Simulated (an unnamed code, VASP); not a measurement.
# Two plane-wave programs on ZrC

INCAR

```
SYSTEM = ZrC
PREC = Accurate ; ENCUT = 520
EDIFF = 1E-6 ; ISMEAR = 0
SIGMA = 0.15 ; LREAL = .False.
LASPH = .True. ; NELM = 80
ALGO = Normal ; ISIF = 2
LWAVE = .False. ; LCHARG = .False.
GGA = PE ; NBANDS = 15
```

Contents of KPOINTS:

```
regular mesh
0
Gamma
  18 18 18
  0 0 0
```

File POSCAR:

```
ZrC
1.0
    0.0000000000      2.3502100000      2.3502100000
    2.3502100000      0.0000000000      2.3502100000
    2.3502100000      2.3502100000      0.0000000000
Zr C
1 1
Direct
    0.5000000000      0.5000000000      0.5000000000
    0.0132966841      0.0132966841     -0.0132966841
```

Input for the unnamed code:

```yaml
crystal:
  lattice:
    - [0.0, 2.35021, 2.35021]
    - [2.35021, 0.0, 2.35021]
    - [2.35021, 2.35021, 0.0]
  atoms:
    - { symbol: Zr, position: [0.5, 0.5, 0.5] }
    - { symbol: C, position: [0.0132966841, 0.0132966841, -0.0132966841] }
basis:
  ecutwfc: 420
kpoints:
  mp_grid: { grid: [18, 18, 18] }
hamiltonian:
  xc: pbe
scf:
  occupations: { method: gaussian, width: 0.15 }
output:
  forces: true
  stress: true
  eigenvalues: true
  write_density: true
  write_potential: true
  elf: true
  volumetric_format: npy
```

Change from the starting cell: all C atoms moved +0.062 Å, as atom 2 along Cartesian [0 0 1].

Alike in both runs: task single point; functional PBE; k mesh 18 × 18 × 18; occupations gaussian, width 0.15 eV; no spin polarisation.

|  | VASP | unnamed code |
| --- | --- | --- |
| version | VASP 6.6.1 | unnamed code |
| potentials or method | VASP PAW PBE potentials, release 64 (Zr_sv, C) | scalar-relativistic, plane waves, PAW |
| plane-wave cutoff (eV) | 520 | 420 |
| valence electrons in the cell | 16 | 16 |

```tsv
	VASP	unnamed code	unnamed code less VASP
gap on the k mesh at the Fermi level (eV)	none	none	-
pressure (GPa)	1.7	1.5	-0.25
traceless stress, the component that is largest in VASP (GPa)	0.68	0.67	-0.001
rms of the force components (eV/Å)	0.250	0.249	-0.0009
```

Atom by atom the forces differ by 0.001 eV/Å (rms over components). A gap of «none» marks a metal or a gap that the smearing closes.

Time and hardware:

|  | unnamed code | VASP |
| --- | --- | --- |
| wall time | 16 s | not given |
| run on | 1 thread | 1 core |
| processor | Arm Neoverse V2 | Intel Xeon 6975P-C (Granite Rapids) |
| launch command | `dft run input.yaml --threads 1 --pin off --max-ram 2560MiB --backend cpu --events-out ev --progress --plain --runs-dir out` | `mpirun -np 1 vasp_std > vasp.out` |

Each run was timed once on a host shared with other jobs, which can slow it. A run may also have computed things that aren't shown. The unnamed code was a development build.
